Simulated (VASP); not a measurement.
Wanted: the native input for a VASP 6.6.1 run.

```
Task                   : relaxation of cell and atoms
Functional             : PBE
Potentials or basis    : VASP PAW PBE potentials, release 64 (Mg, Cd, S)
Cutoff                 : 600 eV
k mesh                 : 3 × 3 × 4
Occupations            : gaussian, width 0.2 eV
Spin                   : no spin polarisation
Dipole correction      : no
Further INCAR settings : ALGO = Normal; EDIFF = 1e-07; IBRION = 2; EDIFFG = -0.08; NSW = 36; ISIF = 3
```

The structure of Mg3CdS2 lies in POSCAR:

```
Mg3CdS2
1.0
    5.7096536100      0.0000000000      0.0000000000
   -2.8548268000      4.9447050700      0.0000000000
    0.0000000000      0.0000000000      4.4297892000
Mg Cd S
3 1 2
Direct
    0.5000000000      0.0000000000      0.5000000000
    0.5000000000      0.5000000000      0.5000000000
    0.0000000000      0.5000000000      0.5000000000
    0.0000000000      0.0000000000      0.0000000000
    0.3333333300      0.6666666700      0.0000000000
    0.6666666700      0.3333333300      0.0000000000
```

The cell was generated, and may not be a known phase.

The input as run:

INCAR

```
  PREC = Accurate
  ENCUT = 600
  EDIFF = 1E-7
  ISMEAR = 0
  SIGMA = 0.2
  LREAL = F
  LASPH = T
  NELM = 120
  ALGO = Normal
  ISIF = 3
  LWAVE = F
  LCHARG = F
  GGA = PE
  IBRION = 2
  NSW = 36
  EDIFFG = -0.08
  GGA_COMPAT = F
  NELMIN = 4
```

KPOINTS

```
Automatic mesh
0
Gamma
  3 3 4
```

Potentials or basis: VASP PAW PBE potentials, release 64 (Mg, Cd, S).

Command:

```console
$ cat potpaw_PBE.64/Mg/POTCAR potpaw_PBE.64/Cd/POTCAR potpaw_PBE.64/S/POTCAR > POTCAR
$ mpirun -np 1 vasp_std > vasp.out
```

It gave:

- Relaxed volume: 22.22 Å³/atom
- Relaxed cell: a = 6.678 Å, b = 6.678 Å, c = 3.452 Å, α = 90.00°, β = 90.00°, γ = 120.00°
- Space group after relaxing (to 0.1 Å): P6/mmm (No. 191)
- Energy gained by relaxing: 432.6 meV/atom
- Ionic steps: 11
- Pressure after relaxing: 0.0 GPa
- Band gap on the k mesh: zero (bands 15 and 16 overlap by 1.14 eV)

Caveat: the k points lie up to 0.46 Å⁻¹ apart in the final cell, too coarse for converged energies and pressures of a metal; a cell axis changed by over 15 % at a fixed basis, so the end point is rough.

Wall time 4.6 min on 1 thread of Intel(R) Xeon(R) Processor (Emerald Rapids), with other jobs on the host, peak memory 0.3 GiB.
